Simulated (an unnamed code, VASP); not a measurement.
Two plane-wave programs on Si2C

Contents of INCAR:

```
  ALGO = Normal
  EDIFF = 1E-7
  EDIFFG = -0.01
  ENCUT = 600
  GGA = PE
  GGA_COMPAT = False
  IBRION = 2
  ISIF = 3
  ISMEAR = 0
  LASPH = True
  LCHARG = False
  LREAL = False
  LWAVE = False
  NELM = 120
  NELMIN = 4
  NSW = 100
  PREC = Accurate
  SIGMA = 0.1
```

Contents of KPOINTS:

```
k-points
0
Gamma
  14 14 8
```

The input POSCAR:

```
Si2C
1.0
    1.4603144553     -4.8041653456      0.0000000000
    1.4603144553      4.8041653456      0.0000000000
    0.0000000000      0.0000000000      4.7546107035
Si C
4 2
Direct
    0.9682809756      0.0317190244      0.2500000000
    0.6892809550      0.3107190450      0.2500000000
    0.3107190450      0.6892809550      0.7500000000
    0.0317190244      0.9682809756      0.7500000000
    0.3232940604      0.6767059396      0.2500000000
    0.6767059396      0.3232940604      0.7500000000
```

Input for the unnamed code:

```yaml
crystal:
  lattice:
    - [1.4603144553, -4.8041653456, 0.0]
    - [1.4603144553, 4.8041653456, 0.0]
    - [0.0, 0.0, 4.7546107035]
  atoms:
    - { symbol: Si, position: [0.9682809756, 0.0317190244, 0.25] }
    - { symbol: Si, position: [0.689280955, 0.310719045, 0.25] }
    - { symbol: Si, position: [0.310719045, 0.689280955, 0.75] }
    - { symbol: Si, position: [0.0317190244, 0.9682809756, 0.75] }
    - { symbol: C, position: [0.3232940604, 0.6767059396, 0.25] }
    - { symbol: C, position: [0.6767059396, 0.3232940604, 0.75] }
basis:
  ecutwfc: 420
kpoints:
  mp_grid: { grid: [14, 14, 8] }
hamiltonian:
  xc: pbe
scf:
  occupations: { method: gaussian, width: 0.1 }
output:
  forces: true
  stress: true
  eigenvalues: true
relax:
  adjacent_minimum: "off"
  f_tol: 0.01
  max_steps: 80
  cell: { stress_tol: 0.05 }
```

Alike in both runs: task relaxation of cell and atoms; functional PBE; k mesh 14 × 14 × 8; occupations gaussian, width 0.1 eV; no spin polarisation.

```csv
,VASP,unnamed code
version,VASP 6.6.1,unnamed code
potentials or method,"VASP PAW PBE potentials, release 64 (Si, C)","scalar-relativistic, plane waves, PAW"
plane-wave cutoff (eV),600,420
valence electrons in the cell,24,24
```

The unnamed code gave:

| Item | Value |
| --- | --- |
| gap on the k mesh at the Fermi level, each at its own relaxed structure (eV) | none |
| relaxed volume (Å³/atom) | 11.15 |
| relaxed length of the cell vector where the two differ most in proportion (Å) | 5.015 |

Task: Which values does VASP return?

Result: gap on the k mesh at the Fermi level, each at its own relaxed structure (eV): none; relaxed volume (Å³/atom): 11.15; relaxed length of the cell vector where the two differ most in proportion (Å): 5.012.

A gap of «none» marks a metal or a gap that the smearing closes.

Cost of the runs:

- unnamed code: 219 s of wall time on 1 thread of an Intel Xeon at 2.5 GHz (Skylake/Cascade Lake), started by `dft run input.yaml --threads 1 --pin off --max-ram 2560MiB --backend cpu --events-out ev --progress --plain --runs-dir out`.

Each time is that of a single run on a host shared with other jobs, which can slow it. The unnamed code's time covers its whole relaxation, of 6 steps. The unnamed code was a development build. These times show the scale of the cost.
